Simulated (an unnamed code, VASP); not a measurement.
## One calculation of Ta8N7, two programs

```
Ta N
1.0
     0.00000    4.35614    4.35614
     4.35614    0.00000    4.35614
     4.35614    4.35614    0.00000
Ta N
8 7
Direct
  0.00000 0.00000 0.00000
  0.01468 0.01468 0.48532
  0.01468 0.48532 0.01468
  0.01468 0.48532 0.48532
  0.48532 0.01468 0.01468
  0.48532 0.01468 0.48532
  0.48532 0.48532 0.01468
  0.50000 0.50000 0.50000
  0.25000 0.25000 0.75000
  0.25000 0.75000 0.25000
  0.25000 0.75000 0.75000
  0.75000 0.25000 0.25000
  0.75000 0.25000 0.75000
  0.75000 0.75000 0.25000
  0.75000 0.75000 0.75000
```

Alike in both runs: functional PBEsol; k mesh 12 × 12 × 12; occupations gaussian, width 0.2 eV; no spin polarisation.

The unnamed code relaxed the structure, and its values are those at the end. VASP's run is a single point on that final structure, the one shown.

|  | VASP | unnamed code |
| --- | --- | --- |
| version | VASP 6.6.1 | unnamed code |
| potentials or method | VASP PAW PBE potentials, release 64 (Ta_pv, N) | scalar-relativistic, plane waves, PAW |
| plane-wave cutoff (eV) | 520 | 420 |
| valence electrons in the cell | 123 | 139 |

```tsv
	VASP	unnamed code	unnamed code less VASP
gap on the k mesh at the Fermi level (eV)	none	none	-
pressure (GPa)	0.8	0.0	-0.81
rms of the force components (eV/Å)	0.010	0.000	-0.0096
```

VASP's potentials were made for PBE, not for PBEsol. A gap of «none» marks a metal or a gap that the smearing closes. VASP's potentials hold 123 valence electrons a cell and the unnamed code's 139, so a difference there can come from the potentials and not from the codes.

Spin-orbit coupling is off throughout.

Cost of the runs:

- unnamed code: 56 s of wall time on 8 threads of an AMD EPYC 9R14 (Zen 4), started by `dft run input.yaml --threads 8 --pin off --max-ram 24576MiB --backend cpu --events-out ev --progress --plain --runs-dir out`.

Each time is that of a single run on a host shared with other jobs, which can slow it. The unnamed code's time covers its whole relaxation, of 9 steps. The unnamed code was a development build. These times show the scale of the cost.
